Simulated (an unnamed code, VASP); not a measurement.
# Two plane-wave programs on InP

```
In P
1.0
     4.20278    0.00000    0.00000
    -2.10139    3.63972    0.00000
     0.00000    0.00000   18.50848
In P
2 2
Direct
  0.33333 0.66667 0.27038
  0.66667 0.33333 0.48456
  0.66667 0.33333 0.24313
  0.00000 0.00000 0.45732
```

Alike in both runs: task single point; functional PBE; dispersion D3(BJ); k mesh 9 × 9 × 1; occupations gaussian, width 0.05 eV; no spin polarisation.

|  | VASP | unnamed code |
| --- | --- | --- |
| version | VASP 6.6.1 | unnamed code |
| potentials or method | VASP PAW PBE potentials, release 64 (In_d, P), cutoff 400 eV | scalar-relativistic, plane waves, PAW |
| valence electrons in the cell | 36 | 36 |

VASP gave:

| Item | Value |
| --- | --- |
| gap on the k mesh at the Fermi level (eV) | 0.64 |
| least direct gap on the mesh (eV) | 0.71 |
| rms of the force components (eV/Å) | 0.043 |

Question: Estimate the unnamed code's values.

Answer: gap on the k mesh at the Fermi level (eV): 0.63; least direct gap on the mesh (eV): 0.71; rms of the force components (eV/Å): 0.044.

Run times:

- unnamed code: 5.2 s of wall time on 1 thread of an Intel Xeon 6975P-C (Granite Rapids), started by `dft run input.yaml --threads 1 --pin off --max-ram 3072MiB --backend cpu --events-out ev --progress --plain --runs-dir out`.

Each run was timed once on a host shared with other jobs, which can slow it. A run may also have computed things that aren't shown. The unnamed code was a development build.
